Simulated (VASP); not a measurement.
Wanted: the native input for a VASP 6.6.1 run.

```
Task                   : single point
Functional             : PBEsol
Dispersion             : D3(BJ)
Potentials or basis    : VASP PAW PBE potentials, release 64 (Ga_d, Sb)
Cutoff                 : 520 eV
k mesh                 : 10 × 10 × 10
Occupations            : gaussian, width 0.15 eV
Spin                   : no spin polarisation
Dipole correction      : no
Further INCAR settings : ALGO = Normal; EDIFF = 1e-07; NBANDS = 22
```

The structure of GaSb3 lies in POSCAR:

```
GaSb3
1.0
    0.0000000000      3.5380821813      3.5857729617
    3.5380821813      0.0000000000      3.5857729617
    3.5380821813      3.5380821813      0.0000000000
Ga Sb
1 3
Direct
    0.0000000000      0.0000000000      0.0000000000
    0.2557170379      0.2442829621      0.2442829621
    0.7442829621      0.7557170379      0.7557170379
    0.5000000000      0.5000000000      0.5000000000
```

This cell differs from its parent crystal: atoms displaced along a vibrational mode, the cell strained.

One way to write it, as run:

INCAR

```
  PREC = Accurate
  ENCUT = 520
  EDIFF = 1E-7
  ISMEAR = 0
  SIGMA = 0.15
  LREAL = F
  LASPH = T
  NELM = 80
  ALGO = Normal
  ISIF = 2
  LWAVE = F
  LCHARG = F
  GGA = PS
  IVDW = 12
  NBANDS = 22
```

KPOINTS

```
regular mesh
0
Gamma
  10 10 10
```

Potentials or basis: VASP PAW PBE potentials, release 64 (Ga_d, Sb).

The run is started by

```bash
$ cat potpaw_PBE.64/Ga_d/POTCAR potpaw_PBE.64/Sb/POTCAR > POTCAR
$ mpirun -np 1 vasp_std > vasp.out
```

It gave:

The pressure is 2.3 GPa. The largest force is 0.196 eV/Å. The band gap on the k mesh is zero (bands 14 and 15 overlap by 4.22 eV) and the dispersion energy per atom is -0.507 eV.

Caveat: the cell differs from its parent crystal (atoms displaced along a vibrational mode, the cell strained); the PAW data sets were made with another functional, which shifts forces and pressure a little; spin-orbit coupling is left out, which moves the levels of the heavy elements.

Wall time 4.1 min on 1 thread of Intel(R) Xeon(R) 6975P-C (Granite Rapids), on a shared host, peak memory 0.63 GiB.
